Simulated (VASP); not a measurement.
# AlSiN (Pmmm) in VASP: relaxation of cell and atoms with PBE

Aim: the relaxation of cell and atoms of AlSiN with PBE.

Everything below comes from runs of VASP 6.6.1. Logs are shortened: lines on timing, memory, paths and dates and some standing lists are left out, and cuts for length are marked.

### 1 The cell of the first run

The structure is orthorhombic, space group Pmmm (No. 47). The conventional cell has a = 3.342 Å, b = 3.365 Å, c = 3.391 Å, α = 90.00°, β = 90.00°, γ = 90.00°. Al (site symmetry mmm) has 2 N at 1.70 Å and 4 Si at 2.37 Å within 2.4 Å. Si (site symmetry mmm) has 4 Al at 2.37 Å and 8 N at 2.92 Å within 3.1 Å. Within 2.3 Å of N (site symmetry mmm) lie 2 Al at 1.70 Å.

The cell was generated, and may not be a known phase.

### 2 Relaxation of cell and atoms, PBE

INCAR reads:

```
SYSTEM = AlSiN
PREC     = Accurate       ! precision mode
ENCUT    = 1330           ! plane-wave cutoff, eV
EDIFF    = 1E-7           ! SCF threshold, eV
ISMEAR   = 0              ! smearing method
SIGMA    = 0.1            ! smearing width, eV
LREAL    = .FALSE.        ! projectors in reciprocal space
LASPH    = .TRUE.         ! aspherical terms in the spheres
NELM     = 120            ! most SCF steps
ALGO     = Normal         ! electronic algorithm
ISIF     = 3              ! what is computed and relaxed
LWAVE    = .FALSE.        ! write WAVECAR
LCHARG   = .FALSE.        ! write CHGCAR
GGA      = PE             ! functional
IBRION   = 2              ! ionic algorithm
NSW      = 90             ! ionic steps
EDIFFG   = -0.04          ! ionic threshold
GGA_COMPAT= .FALSE.      
NELMIN   = 4
```

KPOINTS reads:

```
regular mesh
0
G
  6 6 6
  0 0 0
```

POSCAR reads:

```
AlSiN
1.0
    3.3424458200      0.0000000000      0.0000000000
    0.0000000000      3.3654363400      0.0000000000
    0.0000000000      0.0000000000      3.3912082600
Al Si N
1 1 1
Direct
    0.5000000000      0.5000000000      0.0000000000
    0.0000000000      0.0000000000      0.0000000000
    0.5000000000      0.5000000000      0.5000000000
```

Potentials or basis: VASP PAW PBE potentials, release 64 (Al, Si, N_h).

Launch:

```console
> cat potpaw_PBE.64/Al/POTCAR potpaw_PBE.64/Si/POTCAR potpaw_PBE.64/N_h/POTCAR > POTCAR
> mpirun -np 1 vasp_std > vasp.out
```

OUTCAR:

```text
SYSTEM = AlSiN
   PREC = Accurate
   ENCUT = 1330
   EDIFF = 1E-7
   ISMEAR = 0
   LREAL = .FALSE.
   LASPH = .TRUE.
   NELM = 120
   ISIF = 3
   GGA = PE
   IBRION = 2
   NSW = 90
   EDIFFG = -0.04
   NELMIN = 4

 ion  position               nearest neighbor table
   1  0.500  0.500  0.000-   3 1.70   3 1.70   2 2.37   2 2.37   2 2.37   2 2.37
   2  0.000  0.000  0.000-   1 2.37   1 2.37   1 2.37   1 2.37
   3  0.500  0.500  0.500-   1 1.70   1 1.70

  LATTYP: Found a simple orthorhombic cell.
 ALAT       =     3.3424458200
 B/A-ratio  =     1.0068783523
 C/A-ratio  =     1.0145888498

  Lattice vectors:

 A1 = (   3.3424458200,   0.0000000000,   0.0000000000)
 A2 = (   0.0000000000,   3.3654363400,   0.0000000000)
 A3 = (   0.0000000000,   0.0000000000,   3.3912082600)

Analysis of symmetry for initial positions (statically):
=====================================================================
 Subroutine PRICEL returns:
 Original cell was already a primitive cell.

 Routine SETGRP: Setting up the symmetry group for a
 simple orthorhombic supercell.

 Subroutine GETGRP returns: Found  8 space group operations
 (whereof  8 operations were pure point group operations)
 out of a pool of  8 trial point group operations.

The static configuration has the point symmetry D_2h.

Analysis of symmetry for dynamics (positions and initial velocities):
=====================================================================
 Subroutine PRICEL returns:
 Original cell was already a primitive cell.

 Routine SETGRP: Setting up the symmetry group for a
 simple orthorhombic supercell.

 Subroutine GETGRP returns: Found  8 space group operations
 (whereof  8 operations were pure point group operations)
 out of a pool of  8 trial point group operations.

The dynamic configuration has the point symmetry D_2h.

 Subroutine INISYM returns: Found  8 space group operations
 (whereof  8 operations are pure point group operations),
 and found     1 'primitive' translations

----------------------------------------------------------------------------------------

                                     Primitive cell

  volume of cell :      38.1470

  direct lattice vectors                    reciprocal lattice vectors
     3.342445820  0.000000000  0.000000000     0.299182112  0.000000000  0.000000000
     0.000000000  3.365436340  0.000000000     0.000000000  0.297138290  0.000000000
     0.000000000  0.000000000  3.391208260     0.000000000  0.000000000  0.294880150

  length of vectors
     3.342445820  3.365436340  3.391208260     0.299182112  0.297138290  0.294880150

  position of ions in fractional coordinates (direct lattice)
     0.500000000  0.500000000  0.000000000
     0.000000000  0.000000000  0.000000000
     0.500000000  0.500000000  0.500000000
[... 71 lines left out ...]
   ICHARG =      2    charge: 1-file 2-atom 10-const
   ISPIN  =      1    spin polarized calculation?
   LNONCOLLINEAR =      F non collinear calculations
   LSORBIT =      F    spin-orbit coupling
   LASPH  =      T    aspherical Exc in radial PAW
   ENCUT  = 1330.0 eV  97.75 Ry    9.89 a.u.   9.94 10.01 10.08*2*pi/ulx,y,z
   NELM   =    120;   NELMIN=  4; NELMDL= -5     # of ELM steps
   EDIFF  = 0.1E-06   stopping-criterion for ELM
   LREAL  =      F    real-space projection
   EDIFFG = -.4E-01   stopping-criterion for IOM
   NSW    =     90    number of steps for IOM
   IBRION =      2    ionic relax: 0-MD 1-quasi-New 2-CG
   NFREE  =      1    steps in history (QN), initial steepest desc. (CG)
   ISIF   =      3    stress and relaxation
   ISYM   =      2    0-nonsym 1-usesym 2-fastsym
   POTIM  = 0.5000    time-step for ionic-motion
   TEBEG  =    0.0;   TEEND  =   0.0 temperature during run
   PSTRESS=    0.0 pullay stress
   NELECT =      12.0000    total number of electrons
   NUPDOWN=      -1.0000    fix difference up-down
   EMIN   =  10.00;   EMAX   =-10.00  energy-range for DOS
   EFERMI =   0.00;   METHOD = LEGACY
   ISMEAR =     0;   SIGMA  =   0.10  broadening in eV -4-tet -1-fermi 0-gaus
   EFERMI_NEDOS =   21; number of points for ismear=-14 and -15
   IALGO  =     38    algorithm
   IMIX   =      4    mixing-type and parameters
     AMIX     =   0.40;   BMIX     =  1.00
     AMIX_MAG =   1.60;   BMIX_MAG =  1.00
  volume/ion in A,a.u.               =      12.72        85.81
  Fermi-wavevector in a.u.,A,eV,Ry     =   1.113393  2.104008 16.866382  1.239644
  Thomas-Fermi vector in A             =   2.249977
   LORBIT       =      0    0 simple, 1 ext, 2 COOP (PROOUT), +10 PAW based schemes
   GGA     = PE    functional components
   LHFCALC =     F    Hartree Fock is set to
   AEXX    =    0.0000 exact exchange contribution
   IVDW    =     0    specifies the selected vdW correction
   LEPSILON=     F    determine dielectric tensor
   LRPA    =     F    only Hartree local field effects (RPA)
 conjugate gradient relaxation of ions
 non-spin polarized calculation
 Gauss-broadening in eV      SIGMA  =   0.10
  energy-cutoff  :     1330.00
  volume of cell :       38.15
 maximum number of plane-waves:      4240
 NGX is ok and might be reduce to    40

--------------------------------------- Ionic step        1  -------------------------------------------

 number of electron      12.0000000 magnetization

 Free energy of the ion-electron system (eV)
  ---------------------------------------------------
  ext. energy  EPLUGINS =         0.00000000
  ---------------------------------------------------
  free energy    TOTEN  =       -14.38478191 eV

  energy without entropy =      -14.37950399  energy(sigma->0) =      -14.38214295

 E-fermi :   7.4137     XC(G=0): -10.7054

 val. band max:        7.3726948100   @ k =   0.5000   0.3333   0.1667
 cond. band min:       7.5022381331   @ k =   0.5000   0.3333   0.1667
 fundamental gap:      0.1295433232
 Fermi energy:         7.4136953655

 k-point     1 :       0.0000    0.0000    0.0000
  band No.  band energies     occupation
      1      -8.0915      2.00000
      2      -0.7204      2.00000
      3       2.7700      2.00000
      4       4.4824      2.00000
      5       4.5819      2.00000
      6      10.0596      0.00000
      7      10.5826      0.00000
      8      10.6522      0.00000
      9      11.2280      0.00000
     10      11.2561      0.00000
[... 557 lines left out ...]
--------------------------------------- Ionic step        8  -------------------------------------------

 number of electron      12.0000000 magnetization

 Free energy of the ion-electron system (eV)
  ---------------------------------------------------
  ext. energy  EPLUGINS =         0.00000000
  ---------------------------------------------------
  free energy    TOTEN  =       -15.23790345 eV

  energy without entropy =      -15.22830406  energy(sigma->0) =      -15.23310375

 E-fermi :   4.9569     XC(G=0):  -9.6523

 val. band max:        4.9422048150   @ k =   0.1667   0.0000   0.5000
 cond. band min:       4.9624411234   @ k =   0.1667   0.1667   0.3333
 fundamental gap:      0.0202363083
 Fermi energy:         4.9568757196

 k-point     1 :       0.0000    0.0000    0.0000
  band No.  band energies     occupation
      1      -9.4308      2.00000
      2      -2.9535      2.00000
      3       0.8620      2.00000
      4       2.2862      2.00000
      5       2.3672      2.00000
      6       7.2015      0.00000
      7       7.2482      0.00000
      8       7.9859      0.00000
      9       8.0346      0.00000
     10       8.1344      0.00000
[... 329 lines left out ...]
  FREE ENERGIE OF THE ION-ELECTRON SYSTEM (eV)
  ---------------------------------------------------
  free  energy   TOTEN  =       -15.2379034475 eV

  energy  without entropy=      -15.2283040566  energy(sigma->0) =      -15.23310375

 reached required accuracy - stopping structural energy minimisation
```

OSZICAR:

```text
N       E                     dE             d eps       ncg     rms          rms(c)
DAV:   1     0.614106554223E+02    0.61411E+02   -0.95240E+03  1280   0.219E+03
DAV:   2    -0.106214506446E+02   -0.72032E+02   -0.68981E+02  1884   0.230E+02
DAV:   3    -0.174273096176E+02   -0.68059E+01   -0.66422E+01  1552   0.709E+01
[... 83 lines left out ...]
DAV:   3    -0.152379127376E+02    0.16958E-03   -0.10678E-03  1620   0.159E-01    0.195E-02
DAV:   4    -0.152379033124E+02    0.94252E-05   -0.49218E-05  1308   0.548E-02    0.666E-03
DAV:   5    -0.152379031153E+02    0.19709E-06   -0.28626E-06  1696   0.109E-02    0.321E-03
DAV:   6    -0.152379033876E+02   -0.27231E-06   -0.20071E-07   952   0.360E-03    0.932E-04
DAV:   7    -0.152379034475E+02   -0.59929E-07   -0.20021E-08   674   0.116E-03
   8 F= -.15237903E+02 E0= -.15233104E+02  d E =-.250961E-03
```

CONTCAR:

```text
AlSiN
   1.00000000000000
     3.7066642395835805   -0.0000000000000000    0.0000000000000000
    -0.0000000000000000    3.7340974877021793    0.0000000000000000
     0.0000000000000000    0.0000000000000000    3.5578762632667429
  Al              Si              N
     1     1     1
Direct
     0.5000000000000000    0.5000000000000000    0.0000000000000000
     0.0000000000000000    0.0000000000000000    0.0000000000000000
     0.5000000000000000    0.5000000000000000    0.5000000000000000

  0.00000000E+00  0.00000000E+00  0.00000000E+00
  0.00000000E+00  0.00000000E+00  0.00000000E+00
  0.00000000E+00  0.00000000E+00  0.00000000E+00
```

It took 5.3 min on 1 thread of Intel Xeon Platinum 8488C (Sapphire Rapids), shared host; peak memory 0.33 GiB.

What came out:

| Property | Result |
| --- | --- |
| Free energy | -15.2379 eV |
| Relaxed volume | 16.41 Å³/atom |
| Relaxed cell | a = 3.707 Å, b = 3.734 Å, c = 3.558 Å, α = 90.00°, β = 90.00°, γ = 90.00° |
| Space group after relaxing (to 0.1 Å) | P4/mmm (No. 123) |
| Energy gained by relaxing | 284.4 meV/atom |
| Ionic steps | 8 |
| Pressure after relaxing | 0.0 GPa |
| Band gap on the k mesh | zero (bands 6 and 7 overlap by 4.66 eV) |

Stress tensor (GPa, compression positive):
```
-0.10  0.00  0.00
 0.00  0.01  0.00
 0.00  0.00  0.07
```

Step by step:
```tsv
step	energy change (eV)	largest force (eV/Å)	pressure (GPa)	volume (Å³)
1	0.0000	0.0000	32.74	38.15
2	-0.3447	0.0000	-10.69	54.34
3	-0.7139	0.0000	1.10	46.37
4	-0.8521	0.0000	0.34	48.79
5	-0.8529	0.0000	0.37	49.00
6	-0.8529	0.0000	0.38	49.05
7	-0.8530	0.0000	-0.29	49.39
8	-0.8531	0.0000	-0.01	49.24
```

Final structure:
```yaml
crystal:
  lattice:
    - [3.70666, 0.00000, 0.00000]
    - [0.00000, 3.73410, 0.00000]
    - [0.00000, 0.00000, 3.55788]
  atoms:
    - { symbol: Al, position: [0.50000, 0.50000, 0.00000] }
    - { symbol: Si, position: [0.00000, 0.00000, 0.00000] }
    - { symbol: N, position: [0.50000, 0.50000, 0.50000] }
```

Caveat: the volume moved by over 15 % at a fixed basis, so the end points are rough.

The gap in the log of VASP goes by the Fermi energy; the results here count the filled bands.